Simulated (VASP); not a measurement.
Runs of VASP 6.6.1 on Rh. The structure is that of space group P6_3/mmc (No. 194), or close to it. The cells are those of the table. This isn't the form of Rh at room conditions, which is fcc.

```csv
task,cell,k mesh,cutoff (eV),smearing,gap on the mesh (eV),pressure (GPa),relaxed volume (Å³/atom)
single point,"a = 2.672, b = 2.672, c = 4.306 Å, angles 90.0, 90.0, 120.0°, 2 atoms",18 × 18 × 10,520,fermi-dirac 0.15 eV,none,0.9,-
relaxation of cell and atoms,"relaxed from a = 2.670, b = 2.670, c = 4.299 Å, angles 90.0, 90.0, 120.0°, 2 atoms",18 × 18 × 10,600,fermi-dirac 0.15 eV,none,0.0,(a)
single point,"a = 2.654, b = 2.654, c = 4.279 Å, angles 90.0, 90.0, 120.0°, 2 atoms",18 × 18 × 10,520,fermi-dirac 0.15 eV,none,7.5,-
relaxation of shape and atoms at fixed volume,"relaxed from a = 2.654, b = 2.654, c = 4.277 Å, angles 90.0, 90.0, 120.0°, 2 atoms",18 × 18 × 10,600,fermi-dirac 0.15 eV,none,7.4,-
relaxation of cell and atoms,"relaxed from a = 2.731, b = 2.731, c = 4.428 Å, angles 90.0, 90.0, 120.0°, 2 atoms",12 × 12 × 4,600,gaussian 0.1 eV,none,0.0,13.28
single point,"a = 2.670, b = 2.670, c = 4.299 Å, angles 90.0, 90.0, 120.0°, 2 atoms",18 × 18 × 10,500,gaussian 0.1 eV,none,0.9,-
```

Alike in all rows: level LDA; potentials or basis VASP PAW LDA potentials, release 64 (Rh_pv); no spin polarisation.

**Question.** Estimate the missing entries.

**Answer.** (a) 13.35.

Caveats: the cell stands under pressure (at least some runs).

A k mesh can miss the band edges, and the runs leave out spin-orbit coupling on Rh.

A gap of «none» marks levels without a gap at the run's occupations.

Wall times with 2 atoms in the input: LDA single point (3 runs), 32 to 62 s each; LDA cell relaxation (3 runs), 30 s to 4.8 min each. They ran on one MPI rank of Intel Xeon 6975P-C (Granite Rapids) or Intel Xeon 8481C. Launch command: `mpirun -np 1 vasp_std > vasp.out`. The times give a sense of scale, and aren't a controlled comparison. The hosts were shared with other jobs, which can slow a run.
